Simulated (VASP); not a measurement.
# Ge (P-1) in VASP: single point with r2SCAN

Aim: the single point of Ge with r2SCAN.

All numbers are computed with VASP 6.6.1; they aren't measurements. Logs are shortened: lines on timing, memory, paths and dates and some standing lists are left out, and cuts for length are marked.

### 1 The cell of the first run

The typed cell holds 2 atoms: a = 3.815 Å, b = 3.928 Å, c = 4.016 Å, α = 100.87°, β = 93.55°, γ = 136.02°.

### 2 Single point, r2SCAN (atoms moved at random and the cell strained at random)

POSCAR

```
Ge
1.0
   -2.4250747733      2.6060560622      1.3727517137
    2.4949690217     -2.6209968877      1.5276905661
    2.5618535936      2.7577757081     -1.4000389460
Ge
2
Direct
    0.2501291950      0.7515595555      0.4954585158
    0.4998708050      0.4984404445      0.0045414842
```

INCAR.step1

```
SYSTEM = Ge
PREC = Accurate
ENCUT = 550
ISMEAR = 0
SIGMA = 0.15
LREAL = .FALSE.
LASPH = .TRUE.
NELM = 120
NBANDS = 21
GGA = PE
ALGO = Normal
EDIFF = 1E-5
LWAVE = .TRUE.
LCHARG = .FALSE.
GGA_COMPAT = .FALSE.
KPAR = 4
```

INCAR.step2

```
SYSTEM = Ge
PREC = Accurate
ENCUT = 550
EDIFF = 1E-6
ISMEAR = 0
SIGMA = 0.15
LREAL = .FALSE.
LASPH = .TRUE.
NELM = 120
ALGO = Normal
ISIF = 2
LWAVE = .FALSE.
LCHARG = .FALSE.
METAGGA = R2SCAN
LMIXTAU = .TRUE.
NBANDS = 21
ISTART = 1
GGA_COMPAT = .FALSE.
KPAR = 4
```

KPOINTS

```
regular mesh
0
G
  14 14 14
  0 0 0
```

Potentials or basis: VASP PAW PBE potentials, release 64 (Ge_d).

Started as:

```console
$ cat potpaw_PBE.64/Ge_d/POTCAR > POTCAR
$ cp INCAR.step1 INCAR
$ mpirun -np 4 vasp_std > vasp.out
$ cp INCAR.step2 INCAR
$ mpirun -np 4 vasp_std > vasp.out
```

OUTCAR:

```text
SYSTEM = Ge
   PREC = Accurate
   ENCUT = 550
   EDIFF = 1E-6
   ISMEAR = 0
   LREAL = .FALSE.
   LASPH = .TRUE.
   NELM = 120
   ISIF = 2
   METAGGA = R2SCAN
   ISTART = 1

 ion  position               nearest neighbor table
   1  0.250  0.752  0.495-   2 2.58   2 2.68   2 2.75   2 2.82
   2  0.500  0.498  0.005-   1 2.58   1 2.68   1 2.75   1 2.82

  LATTYP: Found a triclinic cell.
 ALAT       =     4.0160340812
 B/A-ratio  =     1.4171675676
 C/A-ratio  =     1.4829189922
 COS(alpha) =     0.0026886480
 COS(beta)  =     0.3859319115
 COS(gamma) =     0.8772610706

  Lattice vectors:

 A1 = (  -2.5618535936,  -2.7577757081,   1.4000389460)
 A2 = (  -2.4919593452,  -2.7727165336,   4.3004812258)
 A3 = (  -5.1267168637,  -0.1218379949,  -3.0280938999)

Analysis of symmetry for initial positions (statically):
=====================================================================
 Subroutine PRICEL returns:
 Original cell was already a primitive cell.

 Routine SETGRP: Setting up the symmetry group for a
 triclinic supercell.

 Subroutine GETGRP returns: Found  2 space group operations
 (whereof  1 operations were pure point group operations)
 out of a pool of  2 trial point group operations.

The static configuration has the point symmetry C_1 .
 The point group associated with its full space group is S_2 .

Analysis of symmetry for dynamics (positions and initial velocities):
=====================================================================
 Subroutine PRICEL returns:
 Original cell was already a primitive cell.

 Routine SETGRP: Setting up the symmetry group for a
 triclinic supercell.

 Subroutine GETGRP returns: Found  2 space group operations
 (whereof  1 operations were pure point group operations)
 out of a pool of  2 trial point group operations.

The dynamic configuration has the point symmetry C_1 .
 The point group associated with its full space group is S_2 .

 Subroutine INISYM returns: Found  2 space group operations
 (whereof  1 operations are pure point group operations),
 and found     1 'primitive' translations

----------------------------------------------------------------------------------------

                                     Primitive cell

  volume of cell :      39.2834

  direct lattice vectors                    reciprocal lattice vectors
    -2.425074773  2.606056062  1.372751714    -0.013836141  0.188547309  0.346079674
     2.494969022 -2.620996888  1.527690566     0.189248572 -0.003095197  0.340198588
     2.561853594  2.757775708 -1.400038946     0.192937255  0.181495050 -0.003714440

  length of vectors
     3.815358846  3.927891746  4.016034081     0.394350945  0.389306668  0.264913259

  position of ions in fractional coordinates (direct lattice)
     0.250129195  0.751559556  0.495458516
     0.499870805  0.498440444  0.004541484

  ion indices of the primitive-cell ions
   primitive index   ion index
                 1           1
                 2           2

----------------------------------------------------------------------------------------

 KPOINTS: regular mesh

Automatic generation of k-mesh.
 Grid dimensions read from file:
 generate k-points for:   14   14   14

 Generating k-lattice:

  Cartesian coordinates                     Fractional coordinates (reciprocal lattice)
    -0.000988296  0.013467665  0.024719977     0.071428571  0.000000000  0.000000000
     0.013517755 -0.000221086  0.024299899    -0.000000000  0.071428571  0.000000000
     0.013781233  0.012963932 -0.000265317     0.000000000 -0.000000000  0.071428571

  Length of vectors
     0.028167925  0.027807619  0.018922376

  Shift w.r.t. Gamma in fractional coordinates (k-lattice)
     0.000000000  0.000000000  0.000000000

 Subroutine IBZKPT returns following result:
 ===========================================

 Found   1376 irreducible k-points:

 Following reciprocal coordinates:
            Coordinates               Weight
  0.000000  0.000000  0.000000      1.000000
  0.071429  0.000000 -0.000000      2.000000
  0.142857  0.000000 -0.000000      2.000000
  0.214286  0.000000  0.000000      2.000000
  0.285714  0.000000 -0.000000      2.000000
  0.357143  0.000000 -0.000000      2.000000
[... 16 lines left out ...]
 -0.000000  0.142857 -0.000000      2.000000
  0.071429  0.142857 -0.000000      2.000000
 [... further k-points ...]
   k-points           NKPTS =   1376   k-points in BZ     NKDIM =   1376   number of bands    NBANDS=     21
   number of dos      NEDOS =    301   number of ions     NIONS =      2
   total plane-waves  NPLWV =  28800
   dimension x,y,z NGX =    30 NGY =   30 NGZ =   32
   dimension x,y,z NGXF=    60 NGYF=   60 NGZF=   64
   ions per type =               2
   NGX,Y,Z   is equivalent  to a cutoff of  13.07, 12.70, 13.25 a.u.
   NGXF,Y,Z  is equivalent  to a cutoff of  26.14, 25.39, 26.49 a.u.
 SYSTEM =  Ge
   PREC   = accura    normal or accurate (medium, high low for compatibility)
   ISTART =      1    job   : 0-new  1-cont  2-samecut
   ICHARG =      0    charge: 1-file 2-atom 10-const
   ISPIN  =      1    spin polarized calculation?
   LNONCOLLINEAR =      F non collinear calculations
   LSORBIT =      F    spin-orbit coupling
   LASPH  =      T    aspherical Exc in radial PAW
   ENCUT  =  550.0 eV  40.42 Ry    6.36 a.u.   7.30  7.51  7.68*2*pi/ulx,y,z
   NELM   =    120;   NELMIN=  2; NELMDL=  0     # of ELM steps
   EDIFF  = 0.1E-05   stopping-criterion for ELM
   LREAL  =      F    real-space projection
   EDIFFG = 0.1E-04   stopping-criterion for IOM
   NSW    =      0    number of steps for IOM
   IBRION =     -1    ionic relax: 0-MD 1-quasi-New 2-CG
   NFREE  =      0    steps in history (QN), initial steepest desc. (CG)
   ISIF   =      2    stress and relaxation
   ISYM   =      2    0-nonsym 1-usesym 2-fastsym
   POTIM  = 0.5000    time-step for ionic-motion
   TEBEG  =    0.0;   TEEND  =   0.0 temperature during run
   PSTRESS=    0.0 pullay stress
   NELECT =      28.0000    total number of electrons
   NUPDOWN=      -1.0000    fix difference up-down
   EMIN   =  10.00;   EMAX   =-10.00  energy-range for DOS
   EFERMI =   0.00;   METHOD = LEGACY
   ISMEAR =     0;   SIGMA  =   0.15  broadening in eV -4-tet -1-fermi 0-gaus
   EFERMI_NEDOS =   21; number of points for ismear=-14 and -15
   IALGO  =     38    algorithm
   IMIX   =      4    mixing-type and parameters
     AMIX     =   0.40;   BMIX     =  1.00
     AMIX_MAG =   1.60;   BMIX_MAG =  1.00
  volume/ion in A,a.u.               =      19.64       132.55
  Fermi-wavevector in a.u.,A,eV,Ry     =   1.462372  2.763483 29.096502  2.138533
  Thomas-Fermi vector in A             =   2.578593
   LORBIT       =      0    0 simple, 1 ext, 2 COOP (PROOUT), +10 PAW based schemes
   METAGGA = R2SCAN    functional components
   LHFCALC =     F    Hartree Fock is set to
   AEXX    =    0.0000 exact exchange contribution
   IVDW    =     0    specifies the selected vdW correction
   LEPSILON=     F    determine dielectric tensor
   LRPA    =     F    only Hartree local field effects (RPA)
 non-spin polarized calculation
 Gauss-broadening in eV      SIGMA  =   0.15
  energy-cutoff  :      550.00
  volume of cell :       39.28
 maximum number of plane-waves:      1168
 NGX is ok and might be reduce to    30

 number of electron      28.0000002 magnetization

 Free energy of the ion-electron system (eV)
  ---------------------------------------------------
  ext. energy  EPLUGINS =         0.00000000
  ---------------------------------------------------
  free energy    TOTEN  =       -26.93725252 eV

  energy without entropy =      -26.92798722  energy(sigma->0) =      -26.93261987

 E-fermi :   6.0137     XC(G=0): -12.0389

 val. band max:        6.0133203170   @ k =   0.2143   0.0714   0.0714
 cond. band min:       6.0161904263   @ k =   0.4286   0.4286   0.1429
 fundamental gap:      0.0028701093
 Fermi energy:         6.0137083557

 k-point     1 :       0.0000    0.0000    0.0000
  band No.  band energies     occupation
      1     -19.4091      2.00000
      2     -19.3469      2.00000
      3     -19.3293      2.00000
      4     -19.3159      2.00000
      5     -19.2384      2.00000
      6     -19.2349      2.00000
[... 13 lines left out ...]
     20      17.5816      0.00000
     21      18.9907      0.00000

 k-point     2 :       0.0714    0.0000   -0.0000
  band No.  band energies     occupation
      1     -19.4074      2.00000
      2     -19.3416      2.00000
      3     -19.3267      2.00000
      4     -19.3098      2.00000
      5     -19.2427      2.00000
      6     -19.2414      2.00000
[... 13 lines left out ...]
     20      17.7180      0.00000
     21      19.0113      0.00000

 k-point     3 :       0.1429    0.0000   -0.0000
  band No.  band energies     occupation
      1     -19.4024      2.00000
      2     -19.3273      2.00000
      3     -19.3202      2.00000
      4     -19.2943      2.00000
      5     -19.2533      2.00000
      6     -19.2467      2.00000
[... 13 lines left out ...]
     20      16.5085      0.00000
     21      18.3126      0.00000

 k-point     4 :       0.2143    0.0000    0.0000
  band No.  band energies     occupation
      1     -19.3944      2.00000
      2     -19.3117      2.00000
      3     -19.3094      2.00000
      4     -19.2817      2.00000
      5     -19.2656      2.00000
      6     -19.2434      2.00000
[... 13 lines left out ...]
     20      15.2419      0.00000
     21      18.1782      0.00000

 k-point     5 :       0.2857    0.0000   -0.0000
  band No.  band energies     occupation
      1     -19.3848      2.00000
      2     -19.3050      2.00000
      3     -19.2984      2.00000
      4     -19.2813      2.00000
      5     -19.2746      2.00000
      6     -19.2440      2.00000
[... 13 lines left out ...]
     20      14.4237      0.00000
     21      18.6248      0.00000
[... 382 lines left out ...]
     20      17.9704      0.00000
     21      18.9663      0.00000

 k-point    22 :      -0.0714    0.0714   -0.0000
  band No.  band energies     occupation
      1     -19.4069      2.00000
      2     -19.3474      2.00000
      3     -19.3275      2.00000
      4     -19.3172      2.00000
      5     -19.2405      2.00000
      6     -19.2356      2.00000
[... 13 lines left out ...]
     20      17.9003      0.00000
     21      18.6577      0.00000

 k-point    23 :      -0.0000    0.1429   -0.0000
  band No.  band energies     occupation
      1     -19.4022      2.00000
      2     -19.3300      2.00000
      3     -19.3202      2.00000
      4     -19.2973      2.00000
      5     -19.2492      2.00000
      6     -19.2390      2.00000
[... 13 lines left out ...]
     20      17.2133      0.00000
     21      17.4177      0.00000

 k-point    24 :       0.0714    0.1429   -0.0000
  band No.  band energies     occupation
      1     -19.3985      2.00000
      2     -19.3150      2.00000
      3     -19.3111      2.00000
      4     -19.2778      2.00000
      5     -19.2595      2.00000
      6     -19.2487      2.00000
[... 13 lines left out ...]
     20      15.9184      0.00000
     21      17.0111      0.00000

 [... further k-points ...]

------------------------ aborting loop because EDIFF is reached ----------------------------------------

  FORCE on cell =-STRESS in cart. coord.  units (eV):
  Direction    XX          YY          ZZ          XY          YZ          ZX
  --------------------------------------------------------------------------------------
  -------------------------------------------------------------------------------------
  Total        0.4090403     -1.6614529     -0.7675162     -0.7070259      0.1277735     -0.6138308
  in kB       16.6827625    -67.7625732    -31.3032482    -28.8361448      5.2112591    -25.0351709
  external PRESSURE =     -27.4610196 kB  Pullay stress =       0.0000000 kB

 VOLUME and BASIS-vectors are now :
 -----------------------------------------------------------------------------
  energy-cutoff  :      550.00
  volume of cell :       39.28
      direct lattice vectors                 reciprocal lattice vectors
    -2.425074773  2.606056062  1.372751714    -0.013836141  0.188547309  0.346079674
     2.494969022 -2.620996888  1.527690566     0.189248572 -0.003095197  0.340198588
     2.561853594  2.757775708 -1.400038946     0.192937255  0.181495050 -0.003714440

 POSITION                                       TOTAL-FORCE (eV/Angst)
 -----------------------------------------------------------------------------------
      2.53783      0.04838      0.79785         0.203218      0.038753     -0.167428
      0.04300      0.00880      1.44130        -0.203218     -0.038753      0.167428
 -----------------------------------------------------------------------------------
    total drift:                               -0.000000      0.000000     -0.000000

  FREE ENERGIE OF THE ION-ELECTRON SYSTEM (eV)
  ---------------------------------------------------
  free  energy   TOTEN  =       -26.9372525205 eV

  energy  without entropy=      -26.9279872156  energy(sigma->0) =      -26.93261987
```

It took 13 min on 4 MPI ranks of Oxide Virtual Turin-like, shared host; peak memory 0.92 GiB.

Results:

- Free energy: -26.9373 eV
- Pressure: -2.7 GPa
- Largest force: 0.266 eV/Å
- Band gap on the k mesh: zero (bands 14 and 15 overlap by 5.67 eV)

Forces on the atoms (eV/Å):
```
Ge   0.203  0.039 -0.167
Ge  -0.203 -0.039  0.167
```

Caveat: the cell differs from its parent crystal (atoms moved at random and the cell strained at random); the stress differs along the axes, from -7 to 2 GPa; the PAW data sets were made with another functional, which shifts forces and pressure a little.
